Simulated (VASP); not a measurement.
Here is a VASP 6.6.1 calculation.

File INCAR:

```
SYSTEM = BN
ALGO     = Normal         ! electronic algorithm
EDIFF    = 1E-6           ! SCF threshold, eV
ENCUT    = 600            ! plane-wave cutoff, eV
GGA      = PE             ! functional
GGA_COMPAT= .FALSE.      
ISIF     = 2              ! what is computed and relaxed
ISMEAR   = 0              ! smearing method
IVDW     = 12             ! dispersion correction
LASPH    = .TRUE.         ! aspherical terms in the spheres
LCHARG   = .FALSE.        ! write CHGCAR
LREAL    = .FALSE.        ! projectors in reciprocal space
LWAVE    = .FALSE.        ! write WAVECAR
NBANDS   = 16             ! bands
NELM     = 120            ! most SCF steps
PREC     = Accurate       ! precision mode
SIGMA    = 0.01           ! smearing width, eV
```

The input KPOINTS:

```
k-points
0
G
  12 12 4
  0 0 0
```

POSCAR

```
BN
1.0
    2.5049490595      0.0000000000      0.0000000000
   -1.2524745297      2.1693495207      0.0000000000
    0.0000000000      0.0000000000      6.4909466461
B N
2 2
Direct
    0.3333333333      0.6666666667      0.2500000000
    0.6666666667      0.3333333333      0.7500000000
    0.3333333333      0.6666666667      0.7500000000
    0.6666666667      0.3333333333      0.2500000000
```

Potentials or basis: VASP PAW PBE potentials, release 64 (B, N).

Command:

```console
$ cat potpaw_PBE.64/B/POTCAR potpaw_PBE.64/N/POTCAR > POTCAR
$ mpirun -np 1 vasp_std > vasp.out
```

(1) Estimate the band gap on the k mesh.

(2) Predict the dispersion energy per atom.

(3) What does it give for the pressure?

## Answers

(1) 4.22 eV (least direct gap 4.62 eV).

(2) -0.145 eV.

(3) 0.5 GPa.

Cost: the PBE+D3(BJ) single point behind this (4 atoms in its input) took 39 s on one MPI rank of Intel Xeon 8481C. The host was shared with other jobs, which can slow a run.
